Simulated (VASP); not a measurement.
Runs of VASP 6.6.1 on Au. The structure is that of space group P6_3/mmc (No. 194), or close to it. The cells are those of the table. This isn't the form of Au at room conditions, which is fcc.

| cell | gap on the mesh (eV) | pressure (GPa) |
| --- | --- | --- |
| a = 2.987, b = 2.987, c = 5.026 Å, angles 90.0, 90.0, 120.0°, 2 atoms | none | -15.5 |
| a = 2.987, b = 2.987, c = 4.734 Å, angles 90.0, 90.0, 120.0°, 2 atoms | none | -9.9 |
| a = 2.813, b = 2.813, c = 4.807 Å, angles 90.0, 90.0, 120.0°, 2 atoms | none | (a) |
| a = 2.943, b = 2.943, c = 5.026 Å, angles 90.0, 90.0, 120.0°, 2 atoms | none | -13.0 |
| a = 2.813, b = 2.813, c = 4.734 Å, angles 90.0, 90.0, 120.0°, 2 atoms | none | 9.4 |
| a = 2.943, b = 2.943, c = 4.880 Å, angles 90.0, 90.0, 120.0°, 2 atoms | none | -10.2 |
| a = 2.813, b = 2.813, c = 4.880 Å, angles 90.0, 90.0, 120.0°, 2 atoms | none | 3.5 |
| a = 2.987, b = 2.987, c = 4.953 Å, angles 90.0, 90.0, 120.0°, 2 atoms | none | -14.4 |
| a = 2.943, b = 2.943, c = 4.953 Å, angles 90.0, 90.0, 120.0°, 2 atoms | none | -11.7 |
| a = 2.987, b = 2.987, c = 4.807 Å, angles 90.0, 90.0, 120.0°, 2 atoms | none | -11.6 |
| a = 2.987, b = 2.987, c = 4.880 Å, angles 90.0, 90.0, 120.0°, 2 atoms | none | (b) |

Alike in all rows: task single point; level PBEsol; potentials or basis VASP PAW PBE potentials, release 64 (Au); no spin polarisation; k mesh 18 × 18 × 10; cutoff (eV) 520; smearing gaussian 0.15 eV.

Fill in the values left out.

(a) 6.2; (b) -13.1.

Caveats: the PAW data sets were made with another functional, which shifts forces and pressure a little; spin-orbit coupling is left out, which moves the levels of the heavy elements; the cell stands under tension (at least some runs); the cell stands under pressure (at least some runs).

A k mesh can miss the band edges, and the runs leave out spin-orbit coupling on Au.

A gap of «none» marks levels without a gap at the run's occupations.

Time and hardware: 11 timed runs behind this (PBEsol single point; inputs of 2 atoms) needed 73 s to 1.7 min of wall time each (median 93 s), on one MPI rank of AMD EPYC 7R13 (Zen 3). Launch command: `mpirun -np 1 vasp_std > vasp.out`. The hosts were shared, so the times are rough.
